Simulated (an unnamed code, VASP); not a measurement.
## AgBr: VASP beside the unnamed code

```
CELL_PARAMETERS angstrom
0.00000 2.85308 2.85308
2.85308 0.00000 2.85308
2.85308 2.85308 0.00000
ATOMIC_POSITIONS crystal
Ag 0.00000 0.00000 0.00000
Br 0.50000 0.50000 0.50000
```

Change from the starting cell: functional lda, volume scaled by 0.96, PAW files.

Alike in both runs: task electric field gradients; functional LDA; k mesh 7 × 7 × 7; occupations fermi-dirac, width 0.02 eV; no spin polarisation.

|  | VASP | unnamed code |
| --- | --- | --- |
| version | VASP 6.6.1 | unnamed code |
| potentials or method | VASP PAW LDA potentials, release 64 (Ag, Br) | PAW with the unnamed code's default frozen-core files, scalar-relativistic |
| plane-wave cutoff (eV) | 400 | 420 |
| valence electrons in the cell | 18 | 26 |

|  | VASP | unnamed code | unnamed code less VASP |
| --- | --- | --- | --- |
| pressure (GPa) | -3.6 | -3.5 | +0.13 |

LDA's correlation is that of Perdew and Zunger in VASP and of Perdew and Wang (1992) in the unnamed code. VASP's potentials hold 18 valence electrons a cell and the unnamed code's 26, so a difference there can come from the potentials and not from the codes.
